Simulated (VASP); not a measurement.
A run of VASP 6.6.1 is set up as follows.

Contents of INCAR:

```
SYSTEM = CoSi2
  ALGO = Normal
  EDIFF = 1E-6
  ENCUT = 520
  GGA = PS
  ISIF = 2
  ISMEAR = 0
  LASPH = .TRUE.
  LCHARG = .FALSE.
  LREAL = .FALSE.
  LWAVE = .FALSE.
  NBANDS = 16
  NELM = 100
  PREC = Accurate
  SIGMA = 0.15
```

KPOINTS

```
k-points
0
G
  16 16 16
  0 0 0
```

File POSCAR:

```
CoSi2
1.0
    0.0000000000      2.6562539604      2.6562539604
    2.6562539604      0.0000000000      2.6562539604
    2.6562539604      2.6562539604      0.0000000000
Co Si
1 2
Direct
    0.0000000000      0.0000000000      0.0000000000
    0.2826032607      0.2826032607      0.2826032607
    0.7173967393      0.7173967393      0.7173967393
```

Potentials or basis: VASP PAW PBE potentials, release 64 (Co, Si).

Launch:

```console
$ cat potpaw_PBE.64/Co/POTCAR potpaw_PBE.64/Si/POTCAR > POTCAR
$ mpirun -np 1 vasp_std > vasp.out
```

(1) What does it give for the largest force?

(2) Predict the band gap on the k mesh.

(3) Predict the pressure.

Results:

(1) 2.617 eV/Å.

(2) zero (an odd number of electrons rules out a gap without spin polarisation).

(3) 12.0 GPa.

Caveat: the cell differs from its parent crystal (atoms displaced along a vibrational mode); the cell stands under pressure; the PAW data sets were made with another functional, which shifts forces and pressure a little; the run has no spin polarisation.

The PBEsol single point behind this (3 atoms in its input) took 5.3 min of wall time on one MPI rank of Intel Xeon 8259CL. The host was shared with other jobs, which can slow a run.
